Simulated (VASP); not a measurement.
Write the native input for VASP 6.6.1 that does the following.

```yaml
Task: single point
Functional: PBE
Potentials_or_basis: VASP PAW PBE potentials, release 64 (Sr_sv, Ti_sv, O)
Cutoff: 600 eV
k_mesh: 8 × 8 × 8
Occupations: gaussian, width 0.01 eV
Spin: no spin polarisation
Dipole_correction: no
Further_INCAR_settings: ALGO = Normal; EDIFF = 1e-06; NBANDS = 28
```

The structure of SrTiO3 lies in POSCAR:

```
SrTiO3
1.0
    3.9050000000      0.0000000000      0.0000000000
    0.0000000000      3.9050000000      0.0000000000
    0.0000000000      0.0000000000      3.9050000000
Sr Ti O
1 1 3
Direct
    0.0000000000      0.0000000000      0.0000000000
    0.5000000000      0.5000000000      0.5000000000
    0.5000000000      0.5000000000      0.0000000000
    0.5000000000      0.0000000000      0.5000000000
    0.0000000000      0.5000000000      0.5000000000
```

These files were run (other wordings do the same):

INCAR

```
SYSTEM = SrTiO3
  ALGO = Normal
  EDIFF = 1E-6
  ENCUT = 600
  GGA = PE
  GGA_COMPAT = .False.
  ISIF = 2
  ISMEAR = 0
  LASPH = .True.
  LCHARG = .False.
  LREAL = .False.
  LWAVE = .False.
  NBANDS = 28
  NELM = 120
  PREC = Accurate
  SIGMA = 0.01
```

KPOINTS

```
k-points
0
Gamma
  8 8 8
  0 0 0
```

Potentials or basis: VASP PAW PBE potentials, release 64 (Sr_sv, Ti_sv, O).

Launch:

```sh
$ cat potpaw_PBE.64/Sr_sv/POTCAR potpaw_PBE.64/Ti_sv/POTCAR potpaw_PBE.64/O/POTCAR > POTCAR
$ mpirun -np 1 vasp_std > vasp.out
```

Results of the run:

| Property | Result |
| --- | --- |
| Pressure | 4.8 GPa |
| Band gap on the k mesh | 1.86 eV (least direct gap 2.21 eV) |

Caveat: the cell stands under pressure.

It took 33 s on 1 thread of Intel(R) Xeon(R) Processor (Emerald Rapids), on a shared host, peak memory 0.22 GiB.
